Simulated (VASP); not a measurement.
## LiH: single point with HSE06

Crystal: LiH.

```
CELL_PARAMETERS angstrom
3.24427 0.00000 0.00000
-1.62213 2.80962 0.00000
0.00000 0.00000 4.05303
ATOMIC_POSITIONS crystal
Li 0.33333 0.66667 0.93750
Li 0.66667 0.33333 0.43750
H 0.33333 0.66667 0.43750
H 0.66667 0.33333 0.93750
```

```json
{"Program": "VASP 6.6.1", "Task": "single point", "Functional": "HSE06", "Potentials or basis": "VASP PAW PBE potentials, release 64 (Li_sv, H)", "Cutoff": "520 eV", "k mesh": "6 × 6 × 4", "Occupations": "fermi-dirac, width 0.02 eV", "Spin": "no spin polarisation", "Dipole correction": "no", "Grid for exact exchange (PRECFOCK)": "Normal", "Further INCAR settings": "ALGO = Normal; EDIFF = 1e-06; NBANDS = 12", "Share of exact exchange": "0.25", "Screening parameter": "0.2079 1/Å"}
```

| Property | Result |
| --- | --- |
| Band gap on the k mesh | 2.71 eV (least direct gap 4.05 eV) |

Levels at points of the mesh, in eV from the valence-band top:
| k point | band 1 | band 2 | band 3 | band 4 | band 5 | band 6 | band 7 | band 8 | band 9 |
| --- | --- | --- | --- | --- | --- | --- | --- | --- | --- |
| (0.00, 0.00, 0.00) | -47.63 | -47.57 | -5.87 | 0.00 | 4.05 | 12.09 | 12.09 | 12.82 | 14.78 |
| (0.50, 0.00, 0.00) | -47.60 | -47.58 | -3.12 | -2.19 | 5.47 | 7.99 | 8.54 | 9.87 | 10.76 |
| (0.00, 0.00, 0.50) | -47.60 | -47.60 | -4.13 | -4.13 | 10.97 | 10.97 | 14.19 | 14.19 | 14.19 |
| (0.50, 0.00, 0.50) | -47.59 | -47.59 | -2.67 | -2.67 | 5.29 | 5.29 | 10.82 | 10.82 | 12.82 |

Run time: 16 min on 1 thread of Oxide Virtual Turin-like Processor, on a shared host, peak memory 0.21 GiB.

Caveat: the structure was generated, so it needn't be the stable form of LiH. A k mesh can miss the band edges.
